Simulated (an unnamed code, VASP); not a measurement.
## InGaN2 in VASP and in the unnamed code

File INCAR:

```
  PREC = Accurate
  ENCUT = 600
  EDIFF = 1E-6
  ISMEAR = 1
  SIGMA = 0.05
  LREAL = F
  LASPH = T
  NELM = 120
  ALGO = Normal
  ISIF = 2
  LWAVE = F
  LCHARG = F
  GGA = PE
  NBANDS = 26
  GGA_COMPAT = F
```

Contents of KPOINTS:

```
regular mesh
0
Gamma
  6 6 6
```

File POSCAR:

```
InGaN2
1.0
    1.6771431268      0.9682990357      5.5235297027
   -1.6771431268      0.9682990357      5.5235297027
    0.0000000000     -1.9365980714      5.5235297027
Ga In N
1 1 2
Direct
    0.9989676314     -0.0010323686     -0.0010323686
    0.4994718088      0.4994718088      0.4994718088
    0.3684123773      0.3684123773      0.3684123773
    0.8831481825      0.8831481825      0.8831481825
```

Input for the unnamed code:

```yaml
crystal:
  lattice:
    - [1.6771431268, 0.9682990357, 5.5235297027]
    - [-1.6771431268, 0.9682990357, 5.5235297027]
    - [0.0, -1.9365980714, 5.5235297027]
  atoms:
    - { symbol: Ga, position: [0.9989676314, -0.0010323686, -0.0010323686] }
    - { symbol: In, position: [0.4994718088, 0.4994718088, 0.4994718088] }
    - { symbol: "N", position: [0.3684123773, 0.3684123773, 0.3684123773] }
    - { symbol: "N", position: [0.8831481825, 0.8831481825, 0.8831481825] }
kpoints:
  mp_grid: { grid: [6, 6, 6] }
hamiltonian:
  xc: pbe
scf:
  occupations: { method: methfessel_paxton, width: 0.05 }
  n_extra_bands: 5
output:
  forces: true
  stress: true
  eigenvalues: true
```

Alike in both runs: task single point; functional PBE; k mesh 6 × 6 × 6; occupations methfessel-paxton of order 1, width 0.05 eV; no spin polarisation.

|  | VASP | unnamed code |
| --- | --- | --- |
| version | VASP 6.6.1 | unnamed code |
| potentials or method | VASP PAW PBE potentials, release 64 (Ga_d, In_d, N) | plane waves |
| plane-wave cutoff (eV) | 600 | 420 |
| valence electrons in the cell | 36 | 36 |

```csv
,VASP,unnamed code,unnamed code less VASP
pressure (GPa),4.9,4.8,-0.08
"traceless stress, the component that is largest in VASP (GPa)",-0.01,0.08,+0.085
rms of the force components (eV/Å),0.034,0.042,+0.0079
```

Atom by atom the forces differ by 0.009 eV/Å (rms over components). With one functional, cell and mesh, what is left measures potentials, basis and numerics.

Run times:

- unnamed code: 2.1 s of wall time on 4 threads of an Arm Neoverse N1, started by `dft run input.yaml --threads 4 --pin off --max-ram 3686MiB --backend cpu --events-out ev --progress --plain --runs-dir out`.

Each run was timed once on a host shared with other jobs, which can slow it. A run may also have computed things that aren't shown. The unnamed code was a development build.
